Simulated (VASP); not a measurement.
Te2Mo:

```
Te Mo
1.0
     3.56565    0.00000    0.00000
    -1.78283    3.08795    0.00000
     0.00000    0.00000   14.64778
Te Mo
4 2
Cartesian
  0.0000 2.0586 9.1962
  1.7828 1.0293 1.8723
  1.7828 1.0293 5.4516
  0.0000 2.0586 12.7755
  0.0000 2.0586 3.6619
  1.7828 1.0293 10.9858
```

- Program: VASP 6.6.1
- Task: relaxation of cell and atoms
- Functional: LDA
- Potentials or basis: VASP PAW LDA potentials, release 64 (Te, Mo_sv)
- Cutoff: 600 eV
- k mesh: 9 × 9 × 2
- Occupations: gaussian, width 0.01 eV
- Spin: no spin polarisation

At the start: pressure -4.4 GPa; volume 26.88 Å³/atom.

Q: Where does the relaxation end?

A: Over 25 steps the energy falls by 32.0 meV/atom and the volume is 24.00 Å³/atom (-10.7 %); space group P6_3/mmc (No. 194, to 0.1 Å) before and after.

Step by step:
| step | energy change (eV) | largest force (eV/Å) | pressure (GPa) | volume (Å³) |
| --- | --- | --- | --- | --- |
| 1 | 0.0000 | 0.2644 | -4.43 | 161.28 |
| 2 | 0.1423 | 1.5819 | 8.17 | 144.54 |
| 3 | -0.1060 | 0.3963 | -0.13 | 154.36 |
| 4 | -0.1357 | 0.1654 | -0.19 | 152.57 |
| 5 | -0.1370 | 0.1061 | -0.18 | 152.10 |
| 6 | -0.1430 | 0.1314 | 0.00 | 151.26 |
| 7 | -0.1577 | 0.2067 | 0.64 | 148.73 |
| 8 | -0.1662 | 0.3608 | 2.17 | 143.72 |
| 9 | -0.1670 | 0.3552 | 2.14 | 143.65 |
| 10 | -0.1693 | 0.3388 | 2.10 | 143.45 |
| 11 | -0.1733 | 0.3062 | 2.00 | 143.04 |
| 12 | -0.1789 | 0.2397 | 1.83 | 142.21 |
| 13 | -0.1795 | 0.1021 | 1.56 | 140.56 |
| 14 | -0.1810 | 0.1634 | 1.68 | 141.26 |
| 15 | -0.1844 | 0.1297 | 1.39 | 141.69 |
| 16 | -0.1907 | 0.0299 | 0.54 | 143.00 |
| 17 | -0.1864 | 0.1644 | -1.06 | 145.63 |
| 18 | -0.1918 | 0.0303 | 0.02 | 143.81 |
| 19 | -0.1918 | 0.0268 | 0.04 | 143.76 |
| 20 | -0.1917 | 0.0231 | 0.07 | 143.71 |
| 21 | -0.1919 | 0.0192 | 0.07 | 143.74 |
| 22 | -0.1921 | 0.0098 | 0.06 | 143.82 |
| 23 | -0.1923 | 0.0099 | 0.03 | 143.97 |
| 24 | -0.1923 | 0.0058 | 0.04 | 143.94 |
| 25 | -0.1923 | 0.0005 | 0.01 | 143.98 |

Final structure:
```
Te Mo
1.0
     3.47424    0.00000    0.00000
    -1.73712    3.00878    0.00000
     0.00000    0.00000   13.77409
Te Mo
4 2
Direct
  0.33333 0.66667 0.61936
  0.66667 0.33333 0.11936
  0.66667 0.33333 0.38064
  0.33333 0.66667 0.88064
  0.33333 0.66667 0.25000
  0.66667 0.33333 0.75000
```

Timing: the LDA cell relaxation behind this (6 atoms in its input) needed 27 min (wall time) on one MPI rank of Intel Xeon Platinum 8488C (Sapphire Rapids). Launch command: `mpirun -np 1 vasp_std > vasp.out`. The host was shared with other jobs.
